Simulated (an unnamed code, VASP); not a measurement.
**Ga2As2C in VASP and in the unnamed code**

```
CELL_PARAMETERS angstrom
4.06296 0.00000 0.00000
0.00000 4.06296 0.00000
0.00000 0.00000 21.39050
ATOMIC_POSITIONS crystal
As 0.00000 0.50000 0.18700
As 0.50000 0.00000 0.32648
Ga 0.50000 0.50000 0.25415
Ga 0.00000 0.00000 0.39225
C 0.50000 0.00000 0.56663
```

Alike in both runs: task single point; functional PBE; k mesh 7 × 7 × 1; occupations gaussian, width 0.05 eV; collinear spin.

```csv
,VASP,unnamed code
version,VASP 6.6.1,unnamed code
potentials or method,"VASP PAW PBE potentials, release 64 (As, Ga_d, C)","scalar-relativistic, plane waves, PAW"
plane-wave cutoff (eV),520,420
valence electrons in the cell,40,60
```

```csv
,VASP,unnamed code,unnamed code less VASP
gap on the k mesh at the Fermi level (eV),none,none,-
rms of the force components (eV/Å),0.171,0.172,+0.0011
net moment per atom (μB),0.32,0.32,0.000
size of the moment on the site where the two differ most (μB),0.98,1.93,+0.951
```

Site moments also hang on the region over which each program counts them. A gap of «none» marks a metal or a gap that the smearing closes. VASP's potentials hold 40 valence electrons a cell and the unnamed code's 60, so a difference there can come from the potentials and not from the codes.

Cost of the runs:

- unnamed code: 66 s of wall time on 2 threads of an Arm Neoverse N1, started by `dft run input.yaml --threads 2 --pin off --max-ram 6144MiB --backend cpu --events-out ev --progress --plain --runs-dir out`.

Each run was timed once on a shared host, so it is rough. A run may also have computed things that aren't shown. The unnamed code was a development build. These times show the scale of the cost.
